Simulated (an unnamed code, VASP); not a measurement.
**One calculation of Si, two programs**

Contents of POSCAR:

```
Si
1.0
    4.1209500000      0.0000000000      0.0000000000
   -2.0604700000      3.5688500000      0.0000000000
    0.0000000000      0.0000000000      2.6547900000
Si
2
Direct
    0.3333300000      0.6666700000      0.5000000000
    0.6666700000      0.3333300000      0.5000000000
```

The input INCAR.step1:

```
SYSTEM = Si
PREC     = Accurate       ! precision mode
ENCUT    = 520            ! plane-wave cutoff, eV
EDIFF    = 1E-5           ! SCF threshold, eV
ISMEAR   = -1             ! smearing method
SIGMA    = 0.05           ! smearing width, eV
LREAL    = .False.        ! projectors in reciprocal space
LASPH    = .True.         ! aspherical terms in the spheres
NELM     = 80             ! most SCF steps
ALGO     = Normal         ! electronic algorithm
ISIF     = 2              ! what is computed and relaxed
LWAVE    = .True.         ! write WAVECAR
LCHARG   = .False.        ! write CHGCAR
NBANDS   = 11             ! bands
GGA      = PE             ! functional
```

The input INCAR.step2:

```
SYSTEM = Si
PREC     = Accurate       ! precision mode
ENCUT    = 520            ! plane-wave cutoff, eV
EDIFF    = 1E-7           ! SCF threshold, eV
ISMEAR   = -1             ! smearing method
SIGMA    = 0.05           ! smearing width, eV
LREAL    = .False.        ! projectors in reciprocal space
LASPH    = .True.         ! aspherical terms in the spheres
NELM     = 80             ! most SCF steps
ALGO     = Normal         ! electronic algorithm
ISIF     = 2              ! what is computed and relaxed
LWAVE    = .False.        ! write WAVECAR
LCHARG   = .False.        ! write CHGCAR
GGA      = PE             ! functional
LHFCALC  = .True.         ! exact exchange
HFSCREEN = 0.2079         ! screening, 1/A
PRECFOCK = Normal       
NBANDS   = 11             ! bands
ISTART   = 1
```

Contents of KPOINTS:

```
Automatic mesh
0
Gamma
  4 4 5
  0 0 0
```

File input.yaml:

```yaml
crystal:
  lattice:
    - [4.12095, 0.0, 0.0]
    - [-2.06047, 3.56885, 0.0]
    - [0.0, 0.0, 2.65479]
  atoms:
    - { symbol: Si, position: [0.33333, 0.66667, 0.5] }
    - { symbol: Si, position: [0.66667, 0.33333, 0.5] }
hamiltonian:
  xc: hse06
  pseudopotentials: { kind: paw }
kpoints:
  mp_grid: { grid: [4, 4, 5] }
scf:
  occupations: { method: fermi_dirac, width: 0.05 }
output:
  forces: true
  stress: true
  eigenvalues: true
  write_density: true
  write_potential: true
  elf: true
  volumetric_format: npy
```

Alike in both runs: task single point; functional HSE06; k mesh 4 × 4 × 5; occupations fermi-dirac, width 0.05 eV; no spin polarisation.

|  | VASP | unnamed code |
| --- | --- | --- |
| version | VASP 6.6.1 | unnamed code |
| potentials or method | VASP PAW PBE potentials, release 64 (Si) | unnamed-code PAW |
| plane-wave cutoff (eV) | 520 | 420 |
| valence electrons in the cell | 8 | 8 |

```tsv
	VASP	unnamed code	unnamed code less VASP
gap on the k mesh at the Fermi level (eV)	none	none	-
pressure (GPa)	-2.7	-2.4	+0.29
traceless stress, the component that is largest in VASP (GPa)	-8.23	-8.30	-0.077
```

A gap of «none» marks a metal or a gap that the smearing closes.

The k mesh is coarse, so the values compare programs but aren't converged.

Cost of the runs:

- unnamed code: 5.4 s of wall time on 2 threads of an Intel Xeon at 2.7 GHz, started by `dft run input.yaml --threads 2 --pin off --max-ram 5632MiB --backend cpu --events-out ev --progress --plain --runs-dir out`.

Each time is that of a single run on a shared host, so it is rough. A time includes anything else that the run computed. The unnamed code was a development build.
